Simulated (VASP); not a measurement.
The system is BaZrO3.

```
CELL_PARAMETERS angstrom
4.20535 -0.05761 0.00000
-0.05761 4.20535 0.00000
0.00000 0.00000 4.20535
ATOMIC_POSITIONS crystal
Ba 0.00000 0.00000 0.00000
Zr 0.50000 0.50000 0.50000
O 0.00000 0.50000 0.50000
O 0.50000 0.00000 0.50000
O 0.50000 0.50000 0.00000
```

This cell differs from its parent crystal: shear xy strain -2.7%.

Base run:

- Program: VASP 6.6.1
- Functional: r2SCAN
- Potentials or basis: VASP PAW PBE potentials, release 64 (Ba_sv, Zr_sv, O)
- Cutoff: 520 eV
- k mesh: 6 × 6 × 6
- Occupations: gaussian, width 0.01 eV
- Spin: no spin polarisation

Its results: band gap on the k mesh 3.56 eV (least direct gap 3.78 eV); pressure 1.0 GPa.

Task: The run is repeated on the same cell with these changes: functional from r2SCAN to PBE; occupations from gaussian, width 0.01 eV to fermi-dirac, width 0.02 eV. What comes out?

Result: Band gap on the k mesh 3.05 eV (least direct gap 3.25 eV); pressure 3.5 GPa.

Caveats: spin-orbit coupling is left out, which moves the levels of the heavy elements; the PAW data sets were made with another functional, which shifts forces and pressure a little (at least some runs); the cell stands under pressure (at least some runs).

A k mesh can miss the band edges.

Wall-clock times with 5 atoms in the input: PBE single point, 45 s; r2SCAN single point, 2.4 min. They ran on one MPI rank of Intel Xeon Platinum 8488C (Sapphire Rapids). Launch command: `mpirun -np 1 vasp_std > vasp.out`. The times give a sense of scale, and aren't a controlled comparison. The hosts were shared, so the times are rough.
